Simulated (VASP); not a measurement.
# CaSiH6 (Fm-3m) in VASP: settings compared

Aim: see how the results for CaSiH6 move with the level of theory and the settings. Levels: PBEsol, r2SCAN+rVV10. Tasks: single point.

Program: VASP 6.6.1. These are calculated values, not measurements. Logs are shortened: lines on timing, memory, paths and dates and some standing lists are left out, and cuts for length are marked.

### Step 1. The cell of the first run

It takes space group Fm-3m (No. 225, cubic). The conventional cell has a = 7.500 Å, b = 7.500 Å, c = 7.500 Å, α = 90.00°, β = 90.00°, γ = 90.00°. Ca (site symmetry m-3m) has 6 H at 2.16 Å within 2.9 Å. Si (site symmetry m-3m) has 6 H at 1.59 Å within 2.1 Å. Within 2.3 Å of H (site symmetry 4mm) lie 1 Si at 1.59 Å and 1 Ca at 2.16 Å and 4 H at 2.25 Å.

### Step 2. Single point, PBEsol

File INCAR:

```
SYSTEM = CaSiH6
ALGO = Normal
EDIFF = 1E-6
ENCUT = 520
GGA = PS
ISIF = 2
ISMEAR = -1
LASPH = .TRUE.
LCHARG = .FALSE.
LREAL = .FALSE.
LWAVE = .FALSE.
NBANDS = 20
NELM = 80
PREC = Accurate
SIGMA = 0.03
```

File KPOINTS:

```
k-points
0
G
  6 6 6
  0 0 0
```

File POSCAR:

```
CaSiH6
1.0
    0.0000000000      3.7499110011      3.7499110011
    3.7499110011      0.0000000000      3.7499110011
    3.7499110011      3.7499110011      0.0000000000
Ca Si H
1 1 6
Direct
    0.5000000000      0.5000000000      0.5000000000
    0.0000000000      0.0000000000      0.0000000000
    0.7881636543      0.2118363457      0.2118363457
    0.2118363457      0.7881636543      0.7881636543
    0.2118363457      0.7881636543      0.2118363457
    0.7881636543      0.2118363457      0.7881636543
    0.2118363457      0.2118363457      0.7881636543
    0.7881636543      0.7881636543      0.2118363457
```

Potentials or basis: VASP PAW PBE potentials, release 64 (Ca_sv, Si, H).

The run is started by

```console
cat potpaw_PBE.64/Ca_sv/POTCAR potpaw_PBE.64/Si/POTCAR potpaw_PBE.64/H/POTCAR > POTCAR
mpirun -np 1 vasp_std > vasp.out
```

OUTCAR:

```text
SYSTEM = CaSiH6
   EDIFF = 1E-6
   ENCUT = 520
   GGA = PS
   ISIF = 2
   ISMEAR = -1
   LASPH = .TRUE.
   LREAL = .FALSE.
   NELM = 80
   PREC = Accurate

 ion  position               nearest neighbor table
   1  0.500  0.500  0.500-
   2  0.000  0.000  0.000-   3 1.59   4 1.59   5 1.59   6 1.59   7 1.59   8 1.59
   3  0.788  0.212  0.212-   2 1.59
   4  0.212  0.788  0.788-   2 1.59
   5  0.212  0.788  0.212-   2 1.59
   6  0.788  0.212  0.788-   2 1.59
   7  0.212  0.212  0.788-   2 1.59
   8  0.788  0.788  0.212-   2 1.59

  LATTYP: Found a face centered cubic cell.
 ALAT       =     7.4998220022

  Lattice vectors:

 A1 = (   0.0000000000,   3.7499110011,   3.7499110011)
 A2 = (   3.7499110011,   0.0000000000,   3.7499110011)
 A3 = (   3.7499110011,   3.7499110011,   0.0000000000)

Analysis of symmetry for initial positions (statically):
=====================================================================
 Subroutine PRICEL returns:
 Original cell was already a primitive cell.

 Routine SETGRP: Setting up the symmetry group for a
 face centered cubic supercell.

 Subroutine GETGRP returns: Found 48 space group operations
 (whereof 48 operations were pure point group operations)
 out of a pool of 48 trial point group operations.

The static configuration has the point symmetry O_h .

Analysis of symmetry for dynamics (positions and initial velocities):
=====================================================================
 Subroutine PRICEL returns:
 Original cell was already a primitive cell.

 Routine SETGRP: Setting up the symmetry group for a
 face centered cubic supercell.

 Subroutine GETGRP returns: Found 48 space group operations
 (whereof 48 operations were pure point group operations)
 out of a pool of 48 trial point group operations.

The dynamic configuration has the point symmetry O_h .

 Subroutine INISYM returns: Found 48 space group operations
 (whereof 48 operations are pure point group operations),
 and found     1 'primitive' translations

----------------------------------------------------------------------------------------

                                     Primitive cell

  volume of cell :     105.4612

  direct lattice vectors                    reciprocal lattice vectors
     0.000000000  3.749911001  3.749911001    -0.133336498  0.133336498  0.133336498
     3.749911001  0.000000000  3.749911001     0.133336498 -0.133336498  0.133336498
     3.749911001  3.749911001  0.000000000     0.133336498  0.133336498 -0.133336498

  length of vectors
     5.303174995  5.303174995  5.303174995     0.230945589  0.230945589  0.230945589

  position of ions in fractional coordinates (direct lattice)
     0.500000000  0.500000000  0.500000000
     0.000000000  0.000000000  0.000000000
     0.788163654  0.211836346  0.211836346
     0.211836346  0.788163654  0.788163654
     0.211836346  0.788163654  0.211836346
     0.788163654  0.211836346  0.788163654
     0.211836346  0.211836346  0.788163654
     0.788163654  0.788163654  0.211836346

  ion indices of the primitive-cell ions
   primitive index   ion index
                 1           1
                 2           2
                 3           3
                 4           4
                 5           5
                 6           6
                 7           7
                 8           8

----------------------------------------------------------------------------------------

 KPOINTS: k-points

Automatic generation of k-mesh.
 Grid dimensions read from file:
 generate k-points for:    6    6    6

 Generating k-lattice:

  Cartesian coordinates                     Fractional coordinates (reciprocal lattice)
    -0.022222750  0.022222750  0.022222750     0.166666667  0.000000000  0.000000000
     0.022222750 -0.022222750  0.022222750     0.000000000  0.166666667  0.000000000
     0.022222750  0.022222750 -0.022222750     0.000000000  0.000000000  0.166666667

  Length of vectors
     0.038490931  0.038490931  0.038490931

  Shift w.r.t. Gamma in fractional coordinates (k-lattice)
     0.000000000  0.000000000  0.000000000

 Subroutine IBZKPT returns following result:
 ===========================================

 Found     16 irreducible k-points:

 Following reciprocal coordinates:
            Coordinates               Weight
  0.000000  0.000000  0.000000      1.000000
  0.166667  0.000000  0.000000      8.000000
  0.333333  0.000000  0.000000      8.000000
  0.500000  0.000000  0.000000      4.000000
  0.166667  0.166667  0.000000      6.000000
  0.333333  0.166667  0.000000     24.000000
[... 8 lines left out ...]
 -0.333333  0.333333  0.166667     24.000000
 -0.333333  0.500000  0.166667     12.000000
   k-points           NKPTS =     16   k-points in BZ     NKDIM =     16   number of bands    NBANDS=     20
   number of dos      NEDOS =    301   number of ions     NIONS =      8
   total plane-waves  NPLWV =  64000
   dimension x,y,z NGX =    40 NGY =   40 NGZ =   40
   dimension x,y,z NGXF=    80 NGYF=   80 NGZF=   80
   ions per type =               1   1   6
   NGX,Y,Z   is equivalent  to a cutoff of  12.54, 12.54, 12.54 a.u.
   NGXF,Y,Z  is equivalent  to a cutoff of  25.08, 25.08, 25.08 a.u.
 SYSTEM =  CaSiH6
   PREC   = accura    normal or accurate (medium, high low for compatibility)
   ISTART =      0    job   : 0-new  1-cont  2-samecut
   ICHARG =      2    charge: 1-file 2-atom 10-const
   ISPIN  =      1    spin polarized calculation?
   LNONCOLLINEAR =      F non collinear calculations
   LSORBIT =      F    spin-orbit coupling
   LASPH  =      T    aspherical Exc in radial PAW
   ENCUT  =  520.0 eV  38.22 Ry    6.18 a.u.   9.86  9.86  9.86*2*pi/ulx,y,z
   NELM   =     80;   NELMIN=  2; NELMDL= -5     # of ELM steps
   EDIFF  = 0.1E-05   stopping-criterion for ELM
   LREAL  =      F    real-space projection
   EDIFFG = 0.1E-04   stopping-criterion for IOM
   NSW    =      0    number of steps for IOM
   IBRION =     -1    ionic relax: 0-MD 1-quasi-New 2-CG
   NFREE  =      0    steps in history (QN), initial steepest desc. (CG)
   ISIF   =      2    stress and relaxation
   ISYM   =      2    0-nonsym 1-usesym 2-fastsym
   POTIM  = 0.5000    time-step for ionic-motion
   TEBEG  =    0.0;   TEEND  =   0.0 temperature during run
   PSTRESS=    0.0 pullay stress
   NELECT =      20.0000    total number of electrons
   NUPDOWN=      -1.0000    fix difference up-down
   EMIN   =  10.00;   EMAX   =-10.00  energy-range for DOS
   EFERMI =   0.00;   METHOD = LEGACY
   ISMEAR =    -1;   SIGMA  =   0.03  broadening in eV -4-tet -1-fermi 0-gaus
   EFERMI_NEDOS =   21; number of points for ismear=-14 and -15
   IALGO  =     38    algorithm
   IMIX   =      4    mixing-type and parameters
     AMIX     =   0.40;   BMIX     =  1.00
     AMIX_MAG =   1.60;   BMIX_MAG =  1.00
  volume/ion in A,a.u.               =      13.18        88.96
  Fermi-wavevector in a.u.,A,eV,Ry     =   0.940562  1.777404 12.036475  0.884656
  Thomas-Fermi vector in A             =   2.067986
   LORBIT       =      0    0 simple, 1 ext, 2 COOP (PROOUT), +10 PAW based schemes
   GGA     = PS    functional components
   LHFCALC =     F    Hartree Fock is set to
   AEXX    =    0.0000 exact exchange contribution
   IVDW    =     0    specifies the selected vdW correction
   LEPSILON=     F    determine dielectric tensor
   LRPA    =     F    only Hartree local field effects (RPA)
 non-spin polarized calculation
  energy-cutoff  :      520.00
  volume of cell :      105.46
 maximum number of plane-waves:      2874
   NGX = 19   NGY = 19   NGZ = 19

 number of electron      19.9999996 magnetization

 Free energy of the ion-electron system (eV)
  ---------------------------------------------------
  ext. energy  EPLUGINS =         0.00000000
  ---------------------------------------------------
  free energy    TOTEN  =       -28.18001794 eV

  energy without entropy =      -28.18001794  energy(sigma->0) =      -28.18001794

 E-fermi :  -0.0343     XC(G=0):  -7.2542

 val. band max:       -0.8641098609   @ k =  -0.3333   0.1667   0.0000
 cond. band min:       1.3414873524   @ k =   0.0000   0.0000   0.0000
 fundamental gap:      2.2055972133
 Fermi energy:        -0.0343436472

 k-point     1 :       0.0000    0.0000    0.0000
  band No.  band energies     occupation
      1     -40.3230      2.00000
      2     -21.4336      2.00000
      3     -21.4336      2.00000
      4     -21.4336      2.00000
      5      -9.3677      2.00000
      6      -3.7959      2.00000
[... 12 lines left out ...]
     19       6.7428      0.00000
     20       7.8569      0.00000

 k-point     2 :       0.1667    0.0000    0.0000
  band No.  band energies     occupation
      1     -40.3230      2.00000
      2     -21.4352      2.00000
      3     -21.4337      2.00000
      4     -21.4337      2.00000
      5      -9.2878      2.00000
      6      -4.1240      2.00000
[... 12 lines left out ...]
     19       7.4816      0.00000
     20       7.7505      0.00000

 k-point     3 :       0.3333    0.0000    0.0000
  band No.  band energies     occupation
      1     -40.3229      2.00000
      2     -21.4383      2.00000
      3     -21.4339      2.00000
      4     -21.4339      2.00000
      5      -9.1111      2.00000
      6      -4.7058      2.00000
[... 12 lines left out ...]
     19       7.1254      0.00000
     20       7.7639      0.00000

 k-point     4 :       0.5000    0.0000    0.0000
  band No.  band energies     occupation
      1     -40.3228      2.00000
      2     -21.4398      2.00000
      3     -21.4340      2.00000
      4     -21.4340      2.00000
      5      -9.0121      2.00000
      6      -4.9771      2.00000
[... 245 lines left out ...]
 k-point    15 :      -0.3333    0.3333    0.1667
  band No.  band energies     occupation
      1     -40.3228      2.00000
      2     -21.4380      2.00000
      3     -21.4362      2.00000
      4     -21.4350      2.00000
      5      -9.0006      2.00000
      6      -4.6508      2.00000
[... 12 lines left out ...]
     19       7.7368      0.00000
     20       7.9517      0.00000

 k-point    16 :      -0.3333    0.5000    0.1667
  band No.  band energies     occupation
      1     -40.3228      2.00000
      2     -21.4376      2.00000
      3     -21.4363      2.00000
      4     -21.4358      2.00000
      5      -9.0063      2.00000
      6      -4.3730      2.00000
[... 12 lines left out ...]
     19       8.0622      0.00000
     20       8.1642      0.00000

------------------------ aborting loop because EDIFF is reached ----------------------------------------

  FORCE on cell =-STRESS in cart. coord.  units (eV):
  Direction    XX          YY          ZZ          XY          YZ          ZX
  --------------------------------------------------------------------------------------
  -------------------------------------------------------------------------------------
  Total       -0.0209483     -0.0209483     -0.0209483      0.0000000      0.0000000      0.0000000
  in kB       -0.3182485     -0.3182485     -0.3182485      0.0000000      0.0000000      0.0000000
  external PRESSURE =      -0.3182485 kB  Pullay stress =       0.0000000 kB

 VOLUME and BASIS-vectors are now :
 -----------------------------------------------------------------------------
  energy-cutoff  :      520.00
  volume of cell :      105.46
      direct lattice vectors                 reciprocal lattice vectors
     0.000000000  3.749911001  3.749911001    -0.133336498  0.133336498  0.133336498
     3.749911001  0.000000000  3.749911001     0.133336498 -0.133336498  0.133336498
     3.749911001  3.749911001  0.000000000     0.133336498  0.133336498 -0.133336498

 POSITION                                       TOTAL-FORCE (eV/Angst)
 -----------------------------------------------------------------------------------
      3.74991      3.74991      3.74991        -0.000000     -0.000000      0.000000
      0.00000      0.00000      0.00000        -0.000000     -0.000000     -0.000000
      1.58873      3.74991      3.74991        -0.008147      0.000000      0.000000
      5.91109      3.74991      3.74991         0.008147      0.000000      0.000000
      3.74991      1.58873      3.74991        -0.000000     -0.008147      0.000000
      3.74991      5.91109      3.74991        -0.000000      0.008147      0.000000
      3.74991      3.74991      1.58873        -0.000000      0.000000     -0.008147
      3.74991      3.74991      5.91109        -0.000000      0.000000      0.008147
 -----------------------------------------------------------------------------------
    total drift:                               -0.000000     -0.000000      0.000000

  FREE ENERGIE OF THE ION-ELECTRON SYSTEM (eV)
  ---------------------------------------------------
  free  energy   TOTEN  =       -28.1800179424 eV

  energy  without entropy=      -28.1800179424  energy(sigma->0) =      -28.18001794
```

It took 22 s on 1 thread of Intel Xeon 6975P-C (Granite Rapids), shared host; peak memory 0.24 GiB.

What came out:

* Free energy: -28.1800 eV
* Pressure: 0.0 GPa
* Largest force: 0.008 eV/Å
* Band gap on the k mesh: 2.21 eV (least direct gap 2.79 eV)

Forces in eV/Å, atoms in the order of the input:
```
Ca   0.000  0.000  0.000
Si   0.000  0.000  0.000
H   -0.008  0.000  0.000
H    0.008  0.000  0.000
H    0.000 -0.008  0.000
H    0.000  0.008  0.000
H    0.000  0.000 -0.008
H    0.000  0.000  0.008
```

Caveat: the PAW data sets were made with another functional, which shifts forces and pressure a little. A k mesh can miss the band edges.

(Part 1 of 2 ends here.)
